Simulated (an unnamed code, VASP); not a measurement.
One calculation of TePb, two programs

The input POSCAR:

```
TePb
1.0
    0.0000000000      3.2310000000      3.2310000000
    3.2310000000      0.0000000000      3.2310000000
    3.2310000000      3.2310000000      0.0000000000
Pb Te
1 1
Direct
    0.0000000000      0.0000000000      0.0000000000
    0.5000000000      0.5000000000      0.5000000000
```

File INCAR.step1:

```
PREC = Accurate
ENCUT = 520
EDIFF = 1E-5
ISMEAR = -1
SIGMA = 0.05
LREAL = F
LASPH = T
NELM = 80
ALGO = Normal
ISIF = 2
LWAVE = T
LCHARG = F
NBANDS = 17
GGA = PE
```

The input INCAR.step2:

```
PREC = Accurate
ENCUT = 520
EDIFF = 1E-7
ISMEAR = -1
SIGMA = 0.05
LREAL = F
LASPH = T
NELM = 80
ALGO = Normal
ISIF = 2
LWAVE = F
LCHARG = F
GGA = PE
LHFCALC = T
HFSCREEN = 0.2079
PRECFOCK = Normal
NBANDS = 17
ISTART = 1
```

KPOINTS

```
Automatic mesh
0
Gamma
  4 4 4
```

The input input.yaml:

```yaml
crystal:
  lattice:
    - [0.0, 3.231, 3.231]
    - [3.231, 0.0, 3.231]
    - [3.231, 3.231, 0.0]
  atoms:
    - { symbol: Pb, position: [0.0, 0.0, 0.0] }
    - { symbol: Te, position: [0.5, 0.5, 0.5] }
hamiltonian:
  xc: hse06
  pseudopotentials: { kind: paw }
kpoints:
  mp_grid: { grid: [4, 4, 4] }
  band_path:
    path:
      - [[0.0, 0.0, 0.0], [0.5, 0.0, 0.5], [0.5, 0.25, 0.75], [0.375, 0.375, 0.75], [0.0, 0.0, 0.0], [0.5, 0.5, 0.5], [0.625, 0.25, 0.625], [0.5, 0.25, 0.75], [0.5, 0.5, 0.5], [0.375, 0.375, 0.75]]
      - [[0.625, 0.25, 0.625], [0.5, 0.0, 0.5]]
    npoints: 4
scf:
  occupations: { method: fermi_dirac, width: 0.05 }
  n_extra_bands: 6
output:
  forces: true
  stress: true
  eigenvalues: true
  fatbands: false
```

Alike in both runs: functional HSE06; k mesh 4 × 4 × 4; occupations fermi-dirac, width 0.05 eV; no spin polarisation.

|  | VASP | unnamed code |
| --- | --- | --- |
| version | VASP 6.6.1 | unnamed code |
| potentials or method | VASP PAW PBE potentials, release 64 (Pb_d, Te) | unnamed-code PAW |
| plane-wave cutoff (eV) | 520 | 420 |
| valence electrons in the cell | 20 | 30 |
| task | single point | band structure |

|  | VASP | unnamed code | unnamed code less VASP |
| --- | --- | --- | --- |
| gap on the k mesh at the Fermi level (eV) | 1.08 | 1.12 | +0.039 |
| least direct gap on the mesh (eV) | 1.08 | 1.12 | +0.039 |
| pressure (GPa) | 1.0 | 1.2 | +0.19 |

The functional is the same, so the differences come from potentials, cutoffs and numerics. VASP's potentials hold 20 valence electrons a cell and the unnamed code's 30, so a difference there can come from the potentials and not from the codes.

The k mesh is coarse, so the values compare programs but aren't converged. Neither program's run includes spin-orbit coupling.

Run times:

|  | VASP | unnamed code |
| --- | --- | --- |
| wall time | not given | 88 s |
| run on | 1 core | 2 threads |
| processor | AMD EPYC 7R43 (Zen 3) | Intel Xeon 6975P-C (Granite Rapids) |
| launch command | `mpirun -np 1 vasp_std > vasp.out` | `dft run input.yaml --threads 2 --pin off --max-ram 5632MiB --backend cpu --events-out ev --progress --plain --runs-dir out` |

Each run was timed once on a host shared with other jobs, which can slow it. A run may also have computed things that aren't shown. The unnamed code was a development build.
